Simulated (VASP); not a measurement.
# Na2I (Fm-3m) in VASP: a series of runs, part 2 of 2

VASP 6.6.1. The steps go on from the part before.

### Step 3. Relaxation of cell and atoms, PBEsol

This run uses another cell than the first one, of 31.84 Å³/atom.

INCAR reads:

```
SYSTEM = Na2I
ALGO     = Normal         ! electronic algorithm
EDIFF    = 1E-7           ! SCF threshold, eV
EDIFFG   = -0.01          ! ionic threshold
ENCUT    = 600            ! plane-wave cutoff, eV
GGA      = PS             ! functional
IBRION   = 2              ! ionic algorithm
ISIF     = 3              ! what is computed and relaxed
ISMEAR   = 0              ! smearing method
LASPH    = .True.         ! aspherical terms in the spheres
LCHARG   = .False.        ! write CHGCAR
LREAL    = .False.        ! projectors in reciprocal space
LWAVE    = .False.        ! write WAVECAR
NELM     = 100            ! most SCF steps
NSW      = 80             ! ionic steps
PREC     = Accurate       ! precision mode
SIGMA    = 0.1            ! smearing width, eV
```

KPOINTS reads:

```
k-points
0
Gamma
  10 10 10
  0 0 0
```

POSCAR reads:

```
Na2I
1.0
    0.0000000000      3.6280726440      3.6280726440
    3.6280726440      0.0000000000      3.6280726440
    3.6280726440      3.6280726440      0.0000000000
Na I
2 1
Direct
    0.2500000000      0.2500000000      0.2500000000
    0.7500000000      0.7500000000      0.7500000000
    0.0000000000      0.0000000000      0.0000000000
```

Potentials or basis: VASP PAW PBE potentials, release 64 (Na_pv, I).

Started as:

```sh
cat potpaw_PBE.64/Na_pv/POTCAR potpaw_PBE.64/I/POTCAR > POTCAR
mpirun -np 1 vasp_std > vasp.out
```

OUTCAR:

```text
SYSTEM = Na2I
   EDIFF = 1E-7
   EDIFFG = -0.01
   ENCUT = 600
   GGA = PS
   IBRION = 2
   ISIF = 3
   ISMEAR = 0
   LASPH = .True.
   LREAL = .False.
   NELM = 100
   NSW = 80
   PREC = Accurate

 ion  position               nearest neighbor table
   1  0.250  0.250  0.250-   3 3.14   3 3.14   3 3.14   3 3.14
   2  0.750  0.750  0.750-   3 3.14   3 3.14   3 3.14   3 3.14
   3  0.000  0.000  0.000-   2 3.14   2 3.14   2 3.14   1 3.14   2 3.14   1 3.14   1 3.14   1 3.14

  LATTYP: Found a face centered cubic cell.
 ALAT       =     7.2561452880

  Lattice vectors:

 A1 = (   0.0000000000,   3.6280726440,   3.6280726440)
 A2 = (   3.6280726440,   0.0000000000,   3.6280726440)
 A3 = (   3.6280726440,   3.6280726440,   0.0000000000)

Analysis of symmetry for initial positions (statically):
=====================================================================
 Subroutine PRICEL returns:
 Original cell was already a primitive cell.

 Routine SETGRP: Setting up the symmetry group for a
 face centered cubic supercell.

 Subroutine GETGRP returns: Found 48 space group operations
 (whereof 48 operations were pure point group operations)
 out of a pool of 48 trial point group operations.

The static configuration has the point symmetry O_h .

Analysis of symmetry for dynamics (positions and initial velocities):
=====================================================================
 Subroutine PRICEL returns:
 Original cell was already a primitive cell.

 Routine SETGRP: Setting up the symmetry group for a
 face centered cubic supercell.

 Subroutine GETGRP returns: Found 48 space group operations
 (whereof 48 operations were pure point group operations)
 out of a pool of 48 trial point group operations.

The dynamic configuration has the point symmetry O_h .

 Subroutine INISYM returns: Found 48 space group operations
 (whereof 48 operations are pure point group operations),
 and found     1 'primitive' translations

----------------------------------------------------------------------------------------

                                     Primitive cell

  volume of cell :      95.5120

  direct lattice vectors                    reciprocal lattice vectors
     0.000000000  3.628072644  3.628072644    -0.137814220  0.137814220  0.137814220
     3.628072644  0.000000000  3.628072644     0.137814220 -0.137814220  0.137814220
     3.628072644  3.628072644  0.000000000     0.137814220  0.137814220 -0.137814220

  length of vectors
     5.130869538  5.130869538  5.130869538     0.238701230  0.238701230  0.238701230

  position of ions in fractional coordinates (direct lattice)
     0.250000000  0.250000000  0.250000000
     0.750000000  0.750000000  0.750000000
     0.000000000  0.000000000  0.000000000

  ion indices of the primitive-cell ions
   primitive index   ion index
                 1           1
                 2           2
                 3           3

----------------------------------------------------------------------------------------

 KPOINTS: k-points

Automatic generation of k-mesh.
 Grid dimensions read from file:
 generate k-points for:   10   10   10
[... 56 lines left out ...]
   ISTART =      0    job   : 0-new  1-cont  2-samecut
   ICHARG =      2    charge: 1-file 2-atom 10-const
   ISPIN  =      1    spin polarized calculation?
   LNONCOLLINEAR =      F non collinear calculations
   LSORBIT =      F    spin-orbit coupling
   LASPH  =      T    aspherical Exc in radial PAW
   ENCUT  =  600.0 eV  44.10 Ry    6.64 a.u.  10.25 10.25 10.25*2*pi/ulx,y,z
   NELM   =    100;   NELMIN=  2; NELMDL= -5     # of ELM steps
   EDIFF  = 0.1E-06   stopping-criterion for ELM
   LREAL  =      F    real-space projection
   EDIFFG = -.1E-01   stopping-criterion for IOM
   NSW    =     80    number of steps for IOM
   IBRION =      2    ionic relax: 0-MD 1-quasi-New 2-CG
   NFREE  =      1    steps in history (QN), initial steepest desc. (CG)
   ISIF   =      3    stress and relaxation
   ISYM   =      2    0-nonsym 1-usesym 2-fastsym
   POTIM  = 0.5000    time-step for ionic-motion
   TEBEG  =    0.0;   TEEND  =   0.0 temperature during run
   PSTRESS=    0.0 pullay stress
   NELECT =      21.0000    total number of electrons
   NUPDOWN=      -1.0000    fix difference up-down
   EMIN   =  10.00;   EMAX   =-10.00  energy-range for DOS
   EFERMI =   0.00;   METHOD = LEGACY
   ISMEAR =     0;   SIGMA  =   0.10  broadening in eV -4-tet -1-fermi 0-gaus
   EFERMI_NEDOS =   21; number of points for ismear=-14 and -15
   IALGO  =     38    algorithm
   IMIX   =      4    mixing-type and parameters
     AMIX     =   0.40;   BMIX     =  1.00
     AMIX_MAG =   1.60;   BMIX_MAG =  1.00
  volume/ion in A,a.u.               =      31.84       214.85
  Fermi-wavevector in a.u.,A,eV,Ry     =   0.988087  1.867214 13.283591  0.976316
  Thomas-Fermi vector in A             =   2.119588
   LORBIT       =      0    0 simple, 1 ext, 2 COOP (PROOUT), +10 PAW based schemes
   GGA     = PS    functional components
   LHFCALC =     F    Hartree Fock is set to
   AEXX    =    0.0000 exact exchange contribution
   IVDW    =     0    specifies the selected vdW correction
   LEPSILON=     F    determine dielectric tensor
   LRPA    =     F    only Hartree local field effects (RPA)
 conjugate gradient relaxation of ions
 non-spin polarized calculation
 Gauss-broadening in eV      SIGMA  =   0.10
  energy-cutoff  :      600.00
  volume of cell :       95.51
 maximum number of plane-waves:      3250
 NGX is ok and might be reduce to    42
   NGX = 21   NGY = 21   NGZ = 21

--------------------------------------- Ionic step        1  -------------------------------------------

 number of electron      21.0000000 magnetization

 Free energy of the ion-electron system (eV)
  ---------------------------------------------------
  ext. energy  EPLUGINS =         0.00000000
  ---------------------------------------------------
  free energy    TOTEN  =        -6.09965897 eV

  energy without entropy =       -6.09099783  energy(sigma->0) =       -6.09532840

------------------------ aborting loop because EDIFF is reached ----------------------------------------

  FORCE on cell =-STRESS in cart. coord.  units (eV):
  Direction    XX          YY          ZZ          XY          YZ          ZX
  --------------------------------------------------------------------------------------
  -------------------------------------------------------------------------------------
  Total        1.8868348      1.8868348      1.8868348     -0.0000000      0.0000000      0.0000000
  in kB       31.6509345     31.6509345     31.6509345     -0.0000000      0.0000000      0.0000000
  external PRESSURE =      31.6509345 kB  Pullay stress =       0.0000000 kB
[... 135 lines left out ...]
--------------------------------------- Ionic step        5  -------------------------------------------

 number of electron      21.0000015 magnetization

 Free energy of the ion-electron system (eV)
  ---------------------------------------------------
  ext. energy  EPLUGINS =         0.00000000
  ---------------------------------------------------
  free energy    TOTEN  =        -6.29364855 eV

  energy without entropy =       -6.28472965  energy(sigma->0) =       -6.28918910

 E-fermi :   2.6574     XC(G=0):  -6.9234

 val. band max:        2.6535996854   @ k =   0.5000   0.2000   0.1000
 cond. band min:       2.6688535401   @ k =   0.5000   0.4000   0.1000
 fundamental gap:      0.0152538548
 Fermi energy:         2.6573554932

 k-point     1 :       0.0000    0.0000    0.0000
  band No.  band energies     occupation
      1     -23.2789      2.00000
      2     -23.2789      2.00000
      3     -23.2789      2.00000
      4     -23.2697      2.00000
      5     -23.2697      2.00000
      6     -23.2697      2.00000
      7     -11.9839      2.00000
      8      -1.8638      2.00000
      9      -1.8638      2.00000
     10      -1.8638      2.00000
     11       0.7557      2.00000
     12       4.8586      0.00000
     13       4.8586      0.00000
     14       4.8586      0.00000
[... 377 lines left out ...]
      1     -23.2799      2.00000
      2     -23.2798      2.00000
      3     -23.2795      2.00000
      4     -23.2700      2.00000
      5     -23.2691      2.00000
      6     -23.2691      2.00000
      7     -11.9238      2.00000
      8      -2.5743      2.00000
      9      -2.1149      2.00000
     10      -2.0794      2.00000
     11       2.5049      1.96897
     12       3.6494      0.00000
     13       4.3375      0.00000
     14       5.7479      0.00000

 [... further k-points ...]

------------------------ aborting loop because EDIFF is reached ----------------------------------------

  FORCE on cell =-STRESS in cart. coord.  units (eV):
  Direction    XX          YY          ZZ          XY          YZ          ZX
  --------------------------------------------------------------------------------------
  -------------------------------------------------------------------------------------
  Total        0.0007458      0.0007458      0.0007458      0.0000000      0.0000000     -0.0000000
  in kB        0.0100077      0.0100077      0.0100077      0.0000000      0.0000000     -0.0000000
  external PRESSURE =       0.0100077 kB  Pullay stress =       0.0000000 kB
[... 18 lines left out ...]
  FREE ENERGIE OF THE ION-ELECTRON SYSTEM (eV)
  ---------------------------------------------------
  free  energy   TOTEN  =        -6.2936485468 eV

  energy  without entropy=       -6.2847296546  energy(sigma->0) =       -6.28918910

 reached required accuracy - stopping structural energy minimisation
```

Wall time 3.9 min (1 thread of Intel Xeon Platinum 8259CL at 2.50GHz (Skylake/Cascade Lake), shared host); peak memory 0.31 GiB.

What came out:

```
Free energy                           : -6.2936 eV
Relaxed volume                        : 39.80 Å³/atom
Relaxed cell                          : a = 5.527 Å, b = 5.527 Å, c = 5.527 Å, α = 60.00°, β = 60.00°, γ = 60.00°
Space group after relaxing (to 0.1 Å) : Fm-3m (No. 225)
Energy gained by relaxing             : 64.7 meV/atom
Ionic steps                           : 5
Pressure after relaxing               : 0.0 GPa
Band gap on the k mesh                : zero (an odd number of electrons rules out a gap without spin polarisation)
```

Step by step:
```tsv
step	energy change (eV)	largest force (eV/Å)	pressure (GPa)	volume (Å³)
1	0.0000	0.0000	3.17	95.51
2	-0.1296	0.0000	1.57	104.47
3	-0.1908	0.0000	0.30	115.75
4	-0.1939	0.0000	0.04	118.86
5	-0.1940	0.0000	0.00	119.40
```

Final structure:
```
CELL_PARAMETERS angstrom
0.00000 3.90829 3.90829
3.90829 0.00000 3.90829
3.90829 3.90829 0.00000
ATOMIC_POSITIONS crystal
Na 0.25000 0.25000 0.25000
Na 0.75000 0.75000 0.75000
I 0.00000 0.00000 0.00000
```

Caveat: the volume moved by over 15 % at a fixed basis, so the end points are rough; the PAW data sets were made with another functional, which shifts forces and pressure a little; spin-orbit coupling is left out, which moves the levels of the heavy elements. Zero-point motion and thermal expansion aren't in these numbers.
